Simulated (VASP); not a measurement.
Wanted: the native input for a VASP 6.6.1 run.

| Quantity | Value |
| --- | --- |
| Task | single point |
| Functional | PBE |
| Potentials or basis | VASP PAW PBE potentials, release 64 (F) |
| Cutoff | 600 eV |
| k mesh | 18 × 18 × 18 |
| Occupations | tetrahedron |
| Spin | no spin polarisation |
| Dipole correction | no |
| Further INCAR settings | ALGO = Normal; EDIFF = 1e-06; NBANDS = 10 |

The structure of F lies in POSCAR:

```
F
1.0
   -1.3606348761      1.3606348761      1.3606348761
    1.3606348761     -1.3606348761      1.3606348761
    1.3606348761      1.3606348761     -1.3606348761
F
1
Direct
    0.0000000000      0.0000000000      0.0000000000
```

One way to write it, as run:

INCAR

```
SYSTEM = F
PREC     = Accurate       ! precision mode
ENCUT    = 600            ! plane-wave cutoff, eV
EDIFF    = 1E-6           ! SCF threshold, eV
ISMEAR   = -5             ! smearing method
SIGMA    = 0.1            ! smearing width, eV
LREAL    = .False.        ! projectors in reciprocal space
LASPH    = .True.         ! aspherical terms in the spheres
NELM     = 120            ! most SCF steps
ALGO     = Normal         ! electronic algorithm
ISIF     = 2              ! what is computed and relaxed
LWAVE    = .False.        ! write WAVECAR
LCHARG   = .False.        ! write CHGCAR
GGA      = PE             ! functional
NBANDS   = 10             ! bands
GGA_COMPAT= .False.
```

KPOINTS

```
Automatic mesh
0
Gamma
  18 18 18
  0 0 0
```

Potentials or basis: VASP PAW PBE potentials, release 64 (F).

Run with:

```console
$ cat potpaw_PBE.64/F/POTCAR > POTCAR
$ mpirun -np 1 vasp_std > vasp.out
```

It gave:

```
Pressure               : -0.9 GPa
Band gap on the k mesh : zero (an odd number of electrons rules out a gap without spin polarisation)
```

Caveat: the nearest neighbours stand farther apart than a usual bond; an odd number of electrons without spin polarisation forces a metal; a magnetic or distorted state may lie lower; tetrahedron occupations give inexact forces and stress in metals.

Run time: 24 s on 1 thread of Intel(R) Xeon(R) Processor (Emerald Rapids), on a shared host, peak memory 0.15 GiB.
